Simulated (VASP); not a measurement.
Set up this calculation in VASP 6.6.1, as the native input.

```yaml
Task: single point
Functional: r2SCAN
Potentials_or_basis: VASP PAW PBE potentials, release 64 (Pt)
Cutoff: 550 eV
k_mesh: 13 × 13 × 13
Occupations: fermi-dirac, width 0.05 eV
Spin: no spin polarisation
Dipole_correction: no
Further_INCAR_settings: ALGO = Normal; EDIFF = 1e-06; NBANDS = 11
```

Crystal: Pt.

```
CELL_PARAMETERS angstrom
0.00000 1.96000 1.96000
1.96000 0.00000 1.96000
1.96000 1.96000 0.00000
ATOMIC_POSITIONS crystal
Pt 0.00000 0.00000 0.00000
```

The input as run:

POSCAR

```
Pt
1.0
    0.0000000000      1.9600000000      1.9600000000
    1.9600000000      0.0000000000      1.9600000000
    1.9600000000      1.9600000000      0.0000000000
Pt
1
Direct
    0.0000000000      0.0000000000      0.0000000000
```

INCAR.step1

```
SYSTEM = Pt
ALGO = Normal
EDIFF = 1E-5
ENCUT = 550
GGA = PE
GGA_COMPAT = .FALSE.
ISMEAR = -1
LASPH = .TRUE.
LCHARG = .FALSE.
LREAL = .FALSE.
LWAVE = .TRUE.
NBANDS = 11
NELM = 120
PREC = Accurate
SIGMA = 0.05
```

INCAR.step2

```
SYSTEM = Pt
ALGO = Normal
EDIFF = 1E-6
ENCUT = 550
GGA_COMPAT = .FALSE.
ISIF = 2
ISMEAR = -1
ISTART = 1
LASPH = .TRUE.
LCHARG = .TRUE.
LELF = .TRUE.
LMIXTAU = .TRUE.
LREAL = .FALSE.
LVHAR = .TRUE.
LWAVE = .FALSE.
METAGGA = R2SCAN
NBANDS = 11
NELM = 120
PREC = Accurate
SIGMA = 0.05
```

KPOINTS

```
k-points
0
G
  13 13 13
  0 0 0
```

Potentials or basis: VASP PAW PBE potentials, release 64 (Pt).

Launch:

```sh
$ cat potpaw_PBE.64/Pt/POTCAR > POTCAR
$ cp INCAR.step1 INCAR
$ mpirun -np 1 vasp_std > vasp.out
$ cp INCAR.step2 INCAR
$ mpirun -np 1 vasp_std > vasp.out
```

Results of the run:

The pressure is 5.1 GPa and the band gap on the k mesh is zero (bands 5 and 6 overlap by 2.32 eV).

Caveat: the cell stands under pressure; the PAW data sets were made with another functional, which shifts forces and pressure a little; spin-orbit coupling is left out, which moves the levels of the heavy elements.

It took 78 s on 1 thread of AMD EPYC (Zen 3) (shared host), peak memory 0.12 GiB.
